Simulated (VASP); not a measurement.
The system is Ga4P3N.

```
CELL_PARAMETERS angstrom
4.95753 0.00000 0.00000
0.00000 4.95753 0.00000
0.00000 0.00000 4.95753
ATOMIC_POSITIONS crystal
N 0.00000 0.00000 0.00000
Ga 0.75000 0.75000 0.75000
Ga 0.25000 0.25000 0.75000
Ga 0.25000 0.75000 0.25000
Ga 0.75000 0.25000 0.25000
P 0.50000 0.50000 0.00000
P 0.50000 0.00000 0.50000
P 0.00000 0.50000 0.50000
```

| Item | Value |
| --- | --- |
| Program | VASP 6.6.1 |
| Task | relaxation of cell and atoms |
| Functional | PBE |
| Potentials or basis | VASP PAW PBE potentials, release 64 (N, Ga_d, P) |
| Cutoff | 600 eV |
| k mesh | 6 × 6 × 6 |
| Occupations | fermi-dirac, width 0.02 eV |
| Spin | no spin polarisation |

At the start: pressure 29.6 GPa; volume 15.23 Å³/atom.

Task: Where does the relaxation end?

Result: Over 10 steps the energy falls by 403.7 meV/atom and the volume is 18.30 Å³/atom (+20.1 %); space group P-43m (No. 215, to 0.1 Å) before and after.

Step by step:
```csv
step,energy change (eV),largest force (eV/Å),pressure (GPa),volume (Å³)
1,0.0000,3.7559,29.55,121.84
2,-1.8799,0.1007,-11.22,178.40
3,-3.0163,0.9574,-2.59,152.30
4,-3.0181,1.0059,-2.12,151.47
5,-3.0175,1.0431,-1.76,150.84
6,-3.1908,0.5045,-0.44,147.59
7,-3.2275,0.0361,0.67,145.28
8,-3.2277,0.0638,0.57,145.40
9,-3.2297,0.0227,-0.19,146.70
10,-3.2299,0.0010,0.02,146.38
```

Final structure:
```xyz
8
Lattice="5.2702 0.0000 0.0000 0.0000 5.2702 0.0000 0.0000 0.0000 5.2702" Properties=species:S:1:pos:R:3 pbc="T T T"
N     0.0000    0.0000    0.0000
Ga    4.0677    4.0677    4.0677
Ga    1.2026    1.2026    4.0677
Ga    1.2026    4.0677    1.2026
Ga    4.0677    1.2026    1.2026
P     2.6351    2.6351    0.0000
P     2.6351    0.0000    2.6351
P     0.0000    2.6351    2.6351
```

Caveat: the volume moved by over 15 % at a fixed basis, so the end points are rough.

Cost: the PBE cell relaxation behind this (8 atoms in its input) took 12 min of wall time on one MPI rank of Intel Xeon Platinum 8559C (Emerald Rapids). Launch command: `mpirun -np 1 vasp_std > vasp.out`. The host was shared, so the time is rough.
